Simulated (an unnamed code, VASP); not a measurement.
Cd3O2 in VASP and in the unnamed code

Contents of INCAR:

```
SYSTEM = Cd3O2
ALGO = Normal
EDIFF = 1E-7
EDIFFG = -0.08
ENCUT = 700
GGA = PE
GGA_COMPAT = .FALSE.
IBRION = 2
ISIF = 3
ISMEAR = 0
LASPH = .TRUE.
LCHARG = .FALSE.
LREAL = .FALSE.
LWAVE = .FALSE.
NELM = 120
NELMIN = 4
NSW = 36
PREC = Accurate
SIGMA = 0.2
```

Contents of KPOINTS:

```
k-points
0
G
  4 4 3
  0 0 0
```

File POSCAR:

```
Cd3O2
1.0
    3.8180799900      0.0000000000      0.0000000000
    0.0000000000      3.8180799900      0.0000000000
    0.0000000000      0.0000000000      5.6235692100
Cd O
3 2
Direct
    0.5000000000      0.0000000000      0.9934612500
    0.0000000000      0.5000000000      0.9934612500
    0.0000000000      0.0000000000      0.2721384500
    0.0000000000      0.0000000000      0.7211286400
    0.5000000000      0.5000000000      0.2898103300
```

Input for the unnamed code:

```yaml
crystal:
  lattice:
    - [3.81807999, 0.0, 0.0]
    - [0.0, 3.81807999, 0.0]
    - [0.0, 0.0, 5.62356921]
  atoms:
    - { symbol: Cd, position: [0.5, 0.0, 0.99346125] }
    - { symbol: Cd, position: [0.0, 0.5, 0.99346125] }
    - { symbol: Cd, position: [0.0, 0.0, 0.27213845] }
    - { symbol: O, position: [0.0, 0.0, 0.72112864] }
    - { symbol: O, position: [0.5, 0.5, 0.28981033] }
basis:
  ecutwfc: 420
kpoints:
  mp_grid: { grid: [4, 4, 3] }
hamiltonian:
  xc: pbe
scf:
  occupations: { method: gaussian, width: 0.2 }
  lower_state_search: "off"
output:
  forces: true
  stress: true
  eigenvalues: true
relax:
  adjacent_minimum: "off"
  f_tol: 0.08
  max_steps: 16
  cell: { stress_tol: 0.8 }
```

Change from the starting cell: species swapped into the Cu3Te2 type (P4mm, No. 99).

Alike in both runs: task relaxation of cell and atoms; functional PBE; k mesh 4 × 4 × 3; occupations gaussian, width 0.2 eV; no spin polarisation.

|  | VASP | unnamed code |
| --- | --- | --- |
| version | VASP 6.6.1 | unnamed code |
| potentials or method | VASP PAW PBE potentials, release 64 (Cd_sv_GW, O) | scalar-relativistic, plane waves, PAW |
| plane-wave cutoff (eV) | 700 | 420 |
| valence electrons in the cell | 72 | 72 |

|  | VASP | unnamed code | unnamed code less VASP |
| --- | --- | --- | --- |
| gap on the k mesh at the Fermi level, each at its own relaxed structure (eV) | 0.33 | 0.34 | +0.018 |
| relaxed volume (Å³/atom) | 21.71 | 22.16 | +0.450 |
| relaxed length of the cell vector where the two differ most in proportion (Å) | 4.357 | 4.403 | +0.0466 |

Noted on VASP's run: the volume moved by over 15 %.

Run times:

|  | VASP | unnamed code |
| --- | --- | --- |
| wall time | not given | 79 s |
| run on | 1 core | 1 thread |
| processor | Intel Xeon Platinum 8259CL (Skylake/Cascade Lake) | Arm Neoverse V2 |
| launch command | `mpirun -np 1 vasp_std > vasp.out` | `dft run input.yaml --threads 1 --pin off --max-ram 2560MiB --backend cpu --events-out ev --progress --plain --runs-dir out` |

Each time is that of a single run on a shared host, so it is rough. The unnamed code's time covers its whole relaxation, of 16 steps. The unnamed code was a development build. These times show the scale of the cost.
